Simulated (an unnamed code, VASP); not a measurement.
## Two plane-wave programs on TeF

```
CELL_PARAMETERS angstrom
0.00000 3.67534 3.67534
3.67534 0.00000 3.67534
3.67534 3.67534 0.00000
ATOMIC_POSITIONS crystal
Te 0.75000 0.75000 0.75000
Te 0.50000 0.50000 0.50000
F 0.25000 0.25000 0.25000
F 0.00000 0.00000 0.00000
```

Change from the starting cell: species swapped into the LiZn type (Fd-3m, No. 227).

Alike in both runs: task relaxation of cell and atoms; functional PBE; k mesh 4 × 4 × 4; occupations gaussian, width 0.1 eV; no spin polarisation.

|  | VASP | unnamed code |
| --- | --- | --- |
| version | VASP 6.6.1 | unnamed code |
| potentials or method | VASP PAW PBE potentials, release 64 (Te, F), cutoff 600 eV | scalar-relativistic, plane waves, PAW |
| valence electrons in the cell | 26 | 46 |

|  | VASP | unnamed code | unnamed code less VASP |
| --- | --- | --- | --- |
| gap on the k mesh at the Fermi level, each at its own relaxed structure (eV) | none | none | - |
| relaxed volume (Å³/atom) | 18.53 | 18.67 | +0.133 |
| relaxed cell length with the largest relative difference (Å) | 4.715 | 4.727 | +0.0113 |

A gap of «none» marks a metal or a gap that the smearing closes. VASP's potentials hold 26 valence electrons a cell and the unnamed code's 46, so a difference there can come from the potentials and not from the codes.

The k mesh is coarse, so the values compare programs but aren't converged. Neither program's run includes spin-orbit coupling. Noted on VASP's run: the volume moved by over 15 %.

Cost of the runs:

|  | VASP | unnamed code |
| --- | --- | --- |
| wall time | not given | 8.2 s |
| run on | 1 core | 1 thread |
| processor | Intel Xeon Platinum 8481C (Sapphire Rapids) | Arm Neoverse V2 |
| launch command | `mpirun -np 1 vasp_std > vasp.out` | `dft run input.yaml --threads 1 --pin off --max-ram 2560MiB --backend cpu --events-out ev --progress --plain --runs-dir out` |

Each time is that of a single run on a host shared with other jobs, which can slow it. The unnamed code's time covers its whole relaxation, of 6 steps. The unnamed code was a development build. These times show the scale of the cost.
